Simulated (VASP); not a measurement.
# ZnO in VASP: a series of runs

The runs below take ZnO through single point, with PBE, r2SCAN.

Everything below comes from runs of VASP 6.6.1. Logs are shortened: lines on timing, memory, paths and dates and some standing lists are left out, and cuts for length are marked.

### 1 The cell of the first run

Symmetry: P6_3mc, No. 186, hexagonal system. Conventional cell: a = 3.235 Å, b = 3.235 Å, c = 5.160 Å, α = 90.00°, β = 90.00°, γ = 120.00°. Within 2.6 Å of Zn (site symmetry 3m) lie 4 O at 1.96 to 1.97 Å. Within 2.6 Å of O (site symmetry 3m) lie 4 Zn at 1.96 to 1.97 Å.

### 2 Single point, PBE (uniaxial z strain -1.0%)

File INCAR:

```
SYSTEM = ZnO
ALGO     = Normal         ! electronic algorithm
EDIFF    = 1E-6           ! SCF threshold, eV
ENCUT    = 520            ! plane-wave cutoff, eV
GGA      = PE             ! functional
ISIF     = 2              ! what is computed and relaxed
ISMEAR   = -1             ! smearing method
LASPH    = .TRUE.         ! aspherical terms in the spheres
LCHARG   = .TRUE.         ! write CHGCAR
LELF     = .TRUE.         ! ELF
LREAL    = .FALSE.        ! projectors in reciprocal space
LVHAR    = .TRUE.       
LWAVE    = .FALSE.        ! write WAVECAR
NBANDS   = 26             ! bands
NELM     = 60             ! most SCF steps
PREC     = Accurate       ! precision mode
SIGMA    = 0.02           ! smearing width, eV
```

File KPOINTS:

```
k-points
0
G
  12 12 6
  0 0 0
```

File POSCAR:

```
ZnO
1.0
    3.2353522091      0.0000000000      0.0000000000
   -1.6176761045      2.8018972033      0.0000000000
    0.0000000000      0.0000000000      5.1603672585
Zn O
2 2
Direct
    0.3333333333      0.6666666667      0.4983981758
    0.6666666667      0.3333333333     -0.0016018242
    0.6666666667      0.3333333333      0.3806118242
    0.3333333333      0.6666666667      0.8806118242
```

Potentials or basis: VASP PAW PBE potentials, release 64 (Zn, O).

On the command line:

```bash
> cat potpaw_PBE.64/Zn/POTCAR potpaw_PBE.64/O/POTCAR > POTCAR
> mpirun -np 1 vasp_std > vasp.out
```

OUTCAR:

```text
SYSTEM = ZnO
   EDIFF = 1E-6
   ENCUT = 520
   GGA = PE
   ISIF = 2
   ISMEAR = -1
   LASPH = .TRUE.
   LREAL = .FALSE.
   NELM = 60
   PREC = Accurate

 ion  position               nearest neighbor table
   1  0.333  0.667  0.498-   3 1.96   3 1.96   3 1.96   4 1.97
   2  0.667  0.333  0.998-   4 1.96   4 1.96   4 1.96   3 1.97
   3  0.667  0.333  0.381-   1 1.96   1 1.96   1 1.96   2 1.97
   4  0.333  0.667  0.881-   2 1.96   2 1.96   2 1.96   1 1.97

  LATTYP: Found a hexagonal cell.
 ALAT       =     3.2353522091
 C/A-ratio  =     1.5949939682

  Lattice vectors:

 A1 = (   3.2353522091,   0.0000000000,   0.0000000000)
 A2 = (  -1.6176761045,   2.8018972033,   0.0000000000)
 A3 = (   0.0000000000,   0.0000000000,   5.1603672585)

Analysis of symmetry for initial positions (statically):
=====================================================================
 Subroutine PRICEL returns:
 Original cell was already a primitive cell.

 Routine SETGRP: Setting up the symmetry group for a
 hexagonal supercell.

 Subroutine GETGRP returns: Found 12 space group operations
 (whereof  6 operations were pure point group operations)
 out of a pool of 24 trial point group operations.

The static configuration has the point symmetry C_3v.
 The point group associated with its full space group is C_6v.

Analysis of symmetry for dynamics (positions and initial velocities):
=====================================================================
 Subroutine PRICEL returns:
 Original cell was already a primitive cell.

 Routine SETGRP: Setting up the symmetry group for a
 hexagonal supercell.

 Subroutine GETGRP returns: Found 12 space group operations
 (whereof  6 operations were pure point group operations)
 out of a pool of 24 trial point group operations.

The dynamic configuration has the point symmetry C_3v.
 The point group associated with its full space group is C_6v.

 Subroutine INISYM returns: Found 12 space group operations
 (whereof  6 operations are pure point group operations),
 and found     1 'primitive' translations

----------------------------------------------------------------------------------------

                                     Primitive cell

  volume of cell :      46.7794

  direct lattice vectors                    reciprocal lattice vectors
     3.235352209  0.000000000  0.000000000     0.309085359  0.178450515  0.000000000
    -1.617676105  2.801897203  0.000000000     0.000000000  0.356901031  0.000000000
     0.000000000  0.000000000  5.160367258     0.000000000  0.000000000  0.193784657

  length of vectors
     3.235352209  3.235352209  5.160367258     0.356901031  0.356901031  0.193784657

  position of ions in fractional coordinates (direct lattice)
     0.333333333  0.666666667  0.498398176
     0.666666667  0.333333333  0.998398176
     0.666666667  0.333333333  0.380611824
     0.333333333  0.666666667  0.880611824

  ion indices of the primitive-cell ions
   primitive index   ion index
                 1           1
                 2           2
                 3           3
                 4           4

----------------------------------------------------------------------------------------

 KPOINTS: k-points

Automatic generation of k-mesh.
 Grid dimensions read from file:
 generate k-points for:   12   12    6

 Generating k-lattice:

  Cartesian coordinates                     Fractional coordinates (reciprocal lattice)
     0.025757113  0.014870876  0.000000000     0.083333333  0.000000000  0.000000000
     0.000000000  0.029741753  0.000000000     0.000000000  0.083333333  0.000000000
     0.000000000  0.000000000  0.032297443     0.000000000  0.000000000  0.166666667

  Length of vectors
     0.029741753  0.029741753  0.032297443

  Shift w.r.t. Gamma in fractional coordinates (k-lattice)
     0.000000000  0.000000000  0.000000000

 Subroutine IBZKPT returns following result:
 ===========================================

 Found     76 irreducible k-points:

 Following reciprocal coordinates:
            Coordinates               Weight
  0.000000  0.000000  0.000000      1.000000
  0.083333  0.000000  0.000000      6.000000
  0.166667  0.000000  0.000000      6.000000
  0.250000 -0.000000  0.000000      6.000000
  0.333333 -0.000000  0.000000      6.000000
  0.416667  0.000000  0.000000      6.000000
[... 16 lines left out ...]
  0.250000 -0.000000  0.166667     12.000000
  0.333333 -0.000000  0.166667     12.000000
 [... further k-points ...]
   k-points           NKPTS =     76   k-points in BZ     NKDIM =     76   number of bands    NBANDS=     26
   number of dos      NEDOS =    301   number of ions     NIONS =      4
   total plane-waves  NPLWV =  23040
   dimension x,y,z NGX =    24 NGY =   24 NGZ =   40
   dimension x,y,z NGXF=    48 NGYF=   48 NGZF=   80
   ions per type =               2   2
   NGX,Y,Z   is equivalent  to a cutoff of  12.33, 12.33, 12.89 a.u.
   NGXF,Y,Z  is equivalent  to a cutoff of  24.66, 24.66, 25.77 a.u.
 SYSTEM =  ZnO
   PREC   = accura    normal or accurate (medium, high low for compatibility)
   ISTART =      0    job   : 0-new  1-cont  2-samecut
   ICHARG =      2    charge: 1-file 2-atom 10-const
   ISPIN  =      1    spin polarized calculation?
   LNONCOLLINEAR =      F non collinear calculations
   LSORBIT =      F    spin-orbit coupling
   LASPH  =      T    aspherical Exc in radial PAW
   ENCUT  =  520.0 eV  38.22 Ry    6.18 a.u.   6.02  6.02  9.59*2*pi/ulx,y,z
   NELM   =     60;   NELMIN=  2; NELMDL= -5     # of ELM steps
   EDIFF  = 0.1E-05   stopping-criterion for ELM
   LREAL  =      F    real-space projection
   EDIFFG = 0.1E-04   stopping-criterion for IOM
   NSW    =      0    number of steps for IOM
   IBRION =     -1    ionic relax: 0-MD 1-quasi-New 2-CG
   NFREE  =      0    steps in history (QN), initial steepest desc. (CG)
   ISIF   =      2    stress and relaxation
   ISYM   =      2    0-nonsym 1-usesym 2-fastsym
   POTIM  = 0.5000    time-step for ionic-motion
   TEBEG  =    0.0;   TEEND  =   0.0 temperature during run
   PSTRESS=    0.0 pullay stress
   NELECT =      36.0000    total number of electrons
   NUPDOWN=      -1.0000    fix difference up-down
   EMIN   =  10.00;   EMAX   =-10.00  energy-range for DOS
   EFERMI =   0.00;   METHOD = LEGACY
   ISMEAR =    -1;   SIGMA  =   0.02  broadening in eV -4-tet -1-fermi 0-gaus
   EFERMI_NEDOS =   21; number of points for ismear=-14 and -15
   IALGO  =     38    algorithm
   IMIX   =      4    mixing-type and parameters
     AMIX     =   0.40;   BMIX     =  1.00
     AMIX_MAG =   1.60;   BMIX_MAG =  1.00
  volume/ion in A,a.u.               =      11.69        78.92
  Fermi-wavevector in a.u.,A,eV,Ry     =   1.500229  2.835022 30.622454  2.250687
  Thomas-Fermi vector in A             =   2.611756
   LORBIT       =      0    0 simple, 1 ext, 2 COOP (PROOUT), +10 PAW based schemes
   GGA     = PE    functional components
   LHFCALC =     F    Hartree Fock is set to
   AEXX    =    0.0000 exact exchange contribution
   IVDW    =     0    specifies the selected vdW correction
   LEPSILON=     F    determine dielectric tensor
   LRPA    =     F    only Hartree local field effects (RPA)
 non-spin polarized calculation
  energy-cutoff  :      520.00
  volume of cell :       46.78
 maximum number of plane-waves:      1284
   NGX = 13   NGY = 13   NGZ = 19

 number of electron      36.0000025 magnetization

 Free energy of the ion-electron system (eV)
  ---------------------------------------------------
  ext. energy  EPLUGINS =         0.00000000
  ---------------------------------------------------
  free energy    TOTEN  =       -17.78417663 eV

  energy without entropy =      -17.78417663  energy(sigma->0) =      -17.78417663

 E-fermi :   1.7993     XC(G=0): -11.0042

 val. band max:        1.3611828078   @ k =   0.0000   0.0000   0.0000
 cond. band min:       2.1808897747   @ k =   0.0000   0.0000   0.0000
 fundamental gap:      0.8197069669
 Fermi energy:         1.7993359390

 k-point     1 :       0.0000    0.0000    0.0000
  band No.  band energies     occupation
      1     -16.8698      2.00000
      2     -16.1069      2.00000
      3      -4.4262      2.00000
      4      -4.4262      2.00000
      5      -4.3725      2.00000
      6      -4.3354      2.00000
[... 18 lines left out ...]
     25      15.5619      0.00000
     26      15.6537      0.00000

 k-point     2 :       0.0833    0.0000    0.0000
  band No.  band energies     occupation
      1     -16.8303      2.00000
      2     -16.0898      2.00000
      3      -4.4745      2.00000
      4      -4.4023      2.00000
      5      -4.3204      2.00000
      6      -4.3102      2.00000
[... 18 lines left out ...]
     25      15.6661      0.00000
     26      15.7687      0.00000

 k-point     3 :       0.1667    0.0000    0.0000
  band No.  band energies     occupation
      1     -16.7193      2.00000
      2     -16.0443      2.00000
      3      -4.5855      2.00000
      4      -4.3391      2.00000
      5      -4.3009      2.00000
      6      -4.2316      2.00000
[... 18 lines left out ...]
     25      15.5739      0.00000
     26      15.7931      0.00000

 k-point     4 :       0.2500   -0.0000    0.0000
  band No.  band energies     occupation
      1     -16.5577      2.00000
      2     -15.9872      2.00000
      3      -4.6969      2.00000
      4      -4.3376      2.00000
      5      -4.2605      2.00000
      6      -4.1251      2.00000
[... 18 lines left out ...]
     25      14.7930      0.00000
     26      15.6685      0.00000
[... 496 lines left out ...]
      1     -16.6755      2.00000
      2     -16.0907      2.00000
      3      -4.6169      2.00000
      4      -4.4366      2.00000
      5      -4.3301      2.00000
      6      -4.2580      2.00000
[... 18 lines left out ...]
     25      14.7427      0.00000
     26      15.5623      0.00000

 k-point    23 :       0.2500   -0.0000    0.1667
  band No.  band energies     occupation
      1     -16.5197      2.00000
      2     -16.0254      2.00000
      3      -4.7290      2.00000
      4      -4.4552      2.00000
      5      -4.2470      2.00000
      6      -4.1513      2.00000
[... 18 lines left out ...]
     25      14.7894      0.00000
     26      15.5226      0.00000

 k-point    24 :       0.3333   -0.0000    0.1667
  band No.  band energies     occupation
      1     -16.3490      2.00000
      2     -15.9694      2.00000
      3      -4.7849      2.00000
      4      -4.4944      2.00000
      5      -4.1753      2.00000
      6      -4.0245      2.00000
[... 18 lines left out ...]
     25      14.8987      0.00000
     26      15.4753      0.00000

 [... further k-points ...]

------------------------ aborting loop because EDIFF is reached ----------------------------------------

  FORCE on cell =-STRESS in cart. coord.  units (eV):
  Direction    XX          YY          ZZ          XY          YZ          ZX
  --------------------------------------------------------------------------------------
  -------------------------------------------------------------------------------------
  Total        2.4501525      2.4501525      2.7772548      0.0000000     -0.0000000      0.0000000
  in kB       83.9168793     83.9168793     95.1200185      0.0000000     -0.0000000      0.0000000
  external PRESSURE =      87.6512590 kB  Pullay stress =       0.0000000 kB

 VOLUME and BASIS-vectors are now :
 -----------------------------------------------------------------------------
  energy-cutoff  :      520.00
  volume of cell :       46.78
      direct lattice vectors                 reciprocal lattice vectors
     3.235352209  0.000000000  0.000000000     0.309085359  0.178450515  0.000000000
    -1.617676105  2.801897203  0.000000000     0.000000000  0.356901031  0.000000000
     0.000000000  0.000000000  5.160367258     0.000000000  0.000000000  0.193784657

 POSITION                                       TOTAL-FORCE (eV/Angst)
 -----------------------------------------------------------------------------------
     -0.00000      1.86793      2.57192         0.000000     -0.000000     -0.006352
      1.61768      0.93397      5.15210        -0.000000      0.000000     -0.006352
      1.61768      0.93397      1.96410        -0.000000      0.000000      0.006352
     -0.00000      1.86793      4.54428         0.000000     -0.000000      0.006352
 -----------------------------------------------------------------------------------
    total drift:                                0.000001      0.000001     -0.003431

  FREE ENERGIE OF THE ION-ELECTRON SYSTEM (eV)
  ---------------------------------------------------
  free  energy   TOTEN  =       -17.7841766295 eV

  energy  without entropy=      -17.7841766295  energy(sigma->0) =      -17.78417663
```

Wall time 2.7 min (1 thread of Intel Xeon 8259CL, shared host); peak memory 0.21 GiB.

Results:

```
Free energy            : -17.7842 eV
Pressure               : 8.8 GPa
Largest force          : 0.006 eV/Å
Band gap on the k mesh : 0.82 eV
```

Forces in eV/Å, atoms in the order of the input:
```
Zn   0.000  0.000 -0.006
Zn   0.000  0.000 -0.006
O    0.000  0.000  0.006
O    0.000  0.000  0.006
```

Caveat: the cell differs from its parent crystal (uniaxial z strain -1.0%); the cell stands under pressure.

[end of part 1 of 2]
